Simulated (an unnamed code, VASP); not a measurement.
**One calculation of Hg, two programs**

```
Hg
1.0
     6.35891    0.00000    0.00000
     0.00000    6.35891    0.00000
     0.00000    0.00000    6.35891
Hg
8
Direct
  0.50000 0.50000 0.50000
  0.00000 0.00000 0.00000
  0.25000 0.00000 0.50000
  0.50000 0.25000 0.00000
  0.50000 0.75000 0.00000
  0.75000 0.00000 0.50000
  0.00000 0.50000 0.75000
  0.00000 0.50000 0.25000
```

Alike in both runs: task single point; functional PBE; k mesh 4 × 4 × 4; occupations gaussian, width 0.1 eV; no spin polarisation.

|  | VASP | unnamed code |
| --- | --- | --- |
| version | VASP 6.6.1 | unnamed code |
| potentials or method | VASP PAW PBE potentials, release 64 (Hg) | scalar-relativistic, plane waves, PAW |
| plane-wave cutoff (eV) | 520 | 420 |
| valence electrons in the cell | 96 | 160 |

VASP gave:

```
gap on the k mesh at the Fermi level (eV) : 0.67
least direct gap on the mesh (eV)         : 1.01
pressure (GPa)                            : -0.1
```

Task: Which values does the unnamed code return?

Result: gap on the k mesh at the Fermi level (eV): 0.66; least direct gap on the mesh (eV): 1.00; pressure (GPa): -0.2.

The functional is the same, so the differences come from potentials, cutoffs and numerics. VASP's potentials hold 96 valence electrons a cell and the unnamed code's 160, so a difference there can come from the potentials and not from the codes.

Neither program's run includes spin-orbit coupling.
